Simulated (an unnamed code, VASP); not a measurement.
## Si2Ge3: VASP beside the unnamed code

```
Si Ge
1.0
     2.96957    0.00000    0.00000
    -1.48479    2.57172    0.00000
     0.00000    0.00000   23.06297
Si Ge
4 6
Direct
  0.33333 0.66667 0.50000
  0.66667 0.33333 0.00000
  0.66667 0.33333 0.41438
  0.66667 0.33333 0.58562
  0.33333 0.66667 0.90285
  0.33333 0.66667 0.09715
  0.33333 0.66667 0.31694
  0.33333 0.66667 0.68306
  0.66667 0.33333 0.20701
  0.66667 0.33333 0.79299
```

Alike in both runs: functional PBE; k mesh 12 × 12 × 2; occupations gaussian, width 0.1 eV; no spin polarisation.

The unnamed code relaxed the structure, and its values are those at the end. VASP's run is a single point on that final structure, the one shown.

|  | VASP | unnamed code |
| --- | --- | --- |
| version | VASP 6.6.1 | unnamed code |
| potentials or method | VASP PAW PBE potentials, release 64 (Si, Ge_d) | scalar-relativistic, plane waves, PAW |
| plane-wave cutoff (eV) | 520 | 420 |
| valence electrons in the cell | 100 | 100 |

|  | VASP | unnamed code | unnamed code less VASP |
| --- | --- | --- | --- |
| gap on the k mesh at the Fermi level (eV) | none | none | - |
| pressure (GPa) | 0.0 | 0.0 | 0.00 |

A gap of «none» marks a metal or a gap that the smearing closes.

How long it took:

|  | VASP | unnamed code |
| --- | --- | --- |
| wall time | not given | 6.9 min |
| run on | 1 core | 1 thread |
| processor | Intel Xeon 6975P-C (Granite Rapids) | Intel Xeon at 2.7 GHz |
| launch command | `mpirun -np 1 vasp_std > vasp.out` | `dft run input.yaml --threads 1 --pin off --max-ram 2560MiB --backend cpu --events-out ev --progress --plain --runs-dir out` |

Each run was timed once on a shared host, so it is rough. The unnamed code's time covers its whole relaxation, of 9 steps. The unnamed code was a development build. These times show the scale of the cost.
